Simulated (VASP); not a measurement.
# GaN: single point with PBE+D3(BJ)

GaN, a slab with vacuum:

```xyz
4
Lattice="3.2066 0.0000 0.0000 -1.6033 2.7770 0.0000 0.0000 0.0000 17.5000" Properties=species:S:1:pos:R:3 pbc="T T T"
Ga    0.0000    1.8513    4.5000
Ga    0.0000    3.7026    8.6000
N     1.6033    0.9257    4.5000
N    -1.6033    4.6283    8.6000
```

This cell differs from its parent crystal: layers slid over each other.

- Program: VASP 6.6.1
- Task: single point
- Functional: PBE
- Dispersion: D3(BJ)
- Potentials or basis: VASP PAW PBE potentials, release 64 (Ga_d, N)
- Cutoff: 520 eV
- k mesh: 9 × 9 × 1
- Occupations: gaussian, width 0.05 eV
- Spin: no spin polarisation
- Dipole correction: yes
- Further INCAR settings: ALGO = Normal; EDIFF = 1e-06; NBANDS = 26; NELMDL = -8

```
Largest force              : 0.105 eV/Å
Band gap on the k mesh     : 1.93 eV (least direct gap 2.20 eV)
Dispersion energy per atom : -0.118 eV
```

Forces on the atoms (eV/Å):
```
Ga   0.000  0.000  0.105
Ga   0.000  0.000 -0.105
N    0.000  0.000  0.019
N    0.000  0.000 -0.019
```

Levels at points of the mesh, in eV from the valence-band top:
| k point | band 15 | band 16 | band 17 | band 18 | band 19 | band 20 | band 21 | band 22 |
| --- | --- | --- | --- | --- | --- | --- | --- | --- |
| (0.00, 0.00, 0.00) | -0.28 | -0.28 | -0.27 | -0.27 | 1.93 | 2.71 | 4.84 | 5.19 |

Run time: 2.2 min on 1 thread of Intel Xeon 8259CL, with other jobs on the host, peak memory 0.27 GiB.

Caveat: the cell differs from its parent crystal (layers slid over each other).
